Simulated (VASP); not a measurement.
Input of a VASP 6.6.1 run:

INCAR

```
  PREC = Accurate
  ENCUT = 500
  EDIFF = 1E-6
  ISMEAR = -1
  SIGMA = 0.03
  LREAL = F
  LASPH = T
  NELM = 120
  ALGO = Normal
  ISIF = 2
  LWAVE = F
  LCHARG = F
  GGA = PS
  NBANDS = 36
  GGA_COMPAT = F
```

KPOINTS

```
regular mesh
0
Gamma
  4 4 4
```

The input POSCAR:

```
ZnCd2Te3
1.0
    2.8989912475     -8.3729115896      0.0000000000
    2.8989912475      8.3729115896      0.0000000000
    0.0000000000      0.0000000000      3.2233852304
Zn Cd Te
1 2 3
Direct
    0.0000000000      0.0000000000      0.5000000000
    0.6729852908      0.3270147092      0.0000000000
    0.3270147092      0.6729852908      0.0000000000
    0.1526894083      0.8473105917      0.0000000000
    0.8473105917      0.1526894083      0.0000000000
    0.5000000000      0.5000000000      0.0000000000
```

Potentials or basis: VASP PAW PBE potentials, release 64 (Zn, Cd, Te).

Command:

```console
$ cat potpaw_PBE.64/Zn/POTCAR potpaw_PBE.64/Cd/POTCAR potpaw_PBE.64/Te/POTCAR > POTCAR
$ mpirun -np 1 vasp_std > vasp.out
```

Task: Estimate the pressure.

Result: 0.2 GPa.

Task: Predict the band gap on the k mesh.

Result: Zero (bands 27 and 28 overlap by 3.32 eV).

Task: What does it give for the largest force?

Result: 0.016 eV/Å.

Forces on the atoms (eV/Å):
```
Zn   0.000  0.000  0.000
Cd   0.000 -0.005  0.000
Cd   0.000  0.005  0.000
Te   0.000  0.016  0.000
Te   0.000 -0.016  0.000
Te   0.000  0.000  0.000
```

Caveat: the k points lie up to 0.49 Å⁻¹ apart, too coarse for converged energies and pressures of a metal; the PAW data sets were made with another functional, which shifts forces and pressure a little; spin-orbit coupling is left out, which moves the levels of the heavy elements.

Run time: the PBEsol single point behind this (6 atoms in its input) took 1.8 min of wall time on one MPI rank of virtual AMD Turin. The host was shared, so the time is rough.
